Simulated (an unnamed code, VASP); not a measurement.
# Two plane-wave programs on InP

```
In P
1.0
     0.00000    2.61335    2.95060
     2.95060    0.00000    2.95060
     2.95060    2.61335    0.00000
In P
1 1
Direct
  0.00000 0.00000 0.00000
  0.75000 0.75000 0.75000
```

Alike in both runs: task single point; functional LDA; k mesh 12 × 12 × 12; occupations gaussian, width 0.05 eV; no spin polarisation.

```csv
,VASP,unnamed code
version,VASP 6.6.1,unnamed code
potentials or method,"VASP PAW LDA potentials, release 64 (In_d, P), cutoff 520 eV","scalar-relativistic, plane waves, PAW"
valence electrons in the cell,18,18
```

The unnamed code gave:

* gap on the k mesh at the Fermi level (eV): 0.62
* least direct gap on the mesh (eV): 0.65
* pressure (GPa): 6.6
* traceless stress, the component that is largest in VASP (GPa): 2.31

Task: Estimate VASP's values.

Result: gap on the k mesh at the Fermi level (eV): 0.62; least direct gap on the mesh (eV): 0.68; pressure (GPa): 6.6; traceless stress, the component that is largest in VASP (GPa): 2.30.

LDA's correlation is that of Perdew and Zunger in VASP and of Perdew and Wang (1992) in the unnamed code.

Cost of the runs:

- unnamed code: 5.6 s of wall time on 1 thread of an Intel Xeon 6975P-C (Granite Rapids), started by `dft run input.yaml --threads 1 --pin off --max-ram 2048MiB --backend cpu --events-out ev --progress --plain --runs-dir out`.

Each time is that of a single run on a shared host, so it is rough. A time includes anything else that the run computed. The unnamed code was a development build.
